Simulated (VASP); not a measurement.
The system is BeTeS4.

```
Be Te S
1.0
     5.99824    0.00000    0.00000
     0.00000    5.99824    0.00000
     0.00000    0.00000    4.58268
Be Te S
1 1 4
Direct
  0.50000 0.50000 0.50000
  0.50000 0.50000 0.00000
  0.80577 0.80577 0.00000
  0.19423 0.19423 0.00000
  0.80577 0.19423 0.00000
  0.19423 0.80577 0.00000
```

The cell was generated, and may not be a known phase.

- Program: VASP 6.6.1
- Task: relaxation of cell and atoms
- Functional: PBE
- Potentials or basis: VASP PAW PBE potentials, release 64 (Be, Te, S)
- Cutoff: 600 eV
- k mesh: 2 × 2 × 3
- Occupations: gaussian, width 0.15 eV
- Spin: no spin polarisation

At the start: pressure 3.1 GPa; volume 27.48 Å³/atom.

**Question.** How do energy, volume and symmetry change on relaxing?

**Answer.** Over 26 steps the energy falls by 302.8 meV/atom and the volume is 48.13 Å³/atom (+75.2 %); space group P4/mmm (No. 123, to 0.1 Å) before and after.

The path:
| step | energy change (eV) | largest force (eV/Å) | pressure (GPa) | volume (Å³) |
| --- | --- | --- | --- | --- |
| 1 | 0.0000 | 0.4568 | 3.05 | 164.88 |
| 2 | -0.1860 | 0.6872 | 0.25 | 177.69 |
| 3 | -0.2052 | 0.7487 | -0.63 | 182.70 |
| 4 | -0.3659 | 0.8334 | -0.52 | 186.12 |
| 5 | -0.2364 | 1.5023 | 2.96 | 196.32 |
| 6 | -0.4779 | 0.6494 | -0.13 | 189.02 |
| 7 | -0.4819 | 0.2814 | 1.14 | 192.89 |
| 8 | -0.5098 | 0.3200 | 0.33 | 190.77 |
| 9 | -0.6076 | 0.2446 | 1.41 | 195.71 |
| 10 | -0.6486 | 0.9772 | 2.86 | 201.14 |
| 11 | -0.6694 | 1.0178 | 2.90 | 202.14 |
| 12 | -0.7311 | 1.1736 | 2.96 | 205.15 |
| 13 | -0.8194 | 1.6365 | 2.98 | 211.19 |
| 14 | -0.7666 | 2.9061 | 3.65 | 223.37 |
| 15 | -0.8235 | 2.2124 | 3.24 | 216.78 |
| 16 | -0.9779 | 1.9834 | 2.55 | 221.56 |
| 17 | -1.3186 | 1.3667 | 0.95 | 235.97 |
| 18 | -1.6690 | 0.4226 | -0.66 | 264.94 |
| 19 | -1.7151 | 0.6148 | -0.44 | 322.24 |
| 20 | -1.7860 | 0.0613 | -0.58 | 291.28 |
| 21 | -1.7941 | 0.0667 | -0.57 | 296.90 |
| 22 | -1.7926 | 0.0305 | -0.58 | 295.31 |
| 23 | -1.8032 | 0.0065 | -0.44 | 293.62 |
| 24 | -1.8153 | 0.0882 | -0.11 | 289.90 |
| 25 | -1.8158 | 0.1081 | -0.03 | 289.02 |
| 26 | -1.8166 | 0.0557 | -0.08 | 288.79 |

Final structure:
```
Be Te S
1.0
     8.20768    0.00000    0.00000
     0.00000    8.20768    0.00000
     0.00000    0.00000    4.28692
Be Te S
1 1 4
Direct
  0.50000 0.50000 0.50000
  0.50000 0.50000 0.00000
  0.87049 0.87049 0.00000
  0.12951 0.12951 0.00000
  0.87049 0.12951 0.00000
  0.12951 0.87049 0.00000
```

Caveat: the k points lie up to 0.49 Å⁻¹ apart in the final cell; the volume moved by over 15 % at a fixed basis, so the end points are rough; this functional lacks dispersion, which binds layers or chains, so the pressure and a relaxed spacing across them are unreliable; the relaxation stopped at a loose force limit of 0.08 eV/Å, so its end isn't a converged minimum.

Time and hardware: the PBE cell relaxation behind this (6 atoms in its input) took 10 min of wall time on one MPI rank of Intel Xeon (Emerald Rapids). Launch command: `mpirun -np 1 vasp_std > vasp.out`. The host was shared with other jobs, which can slow a run.
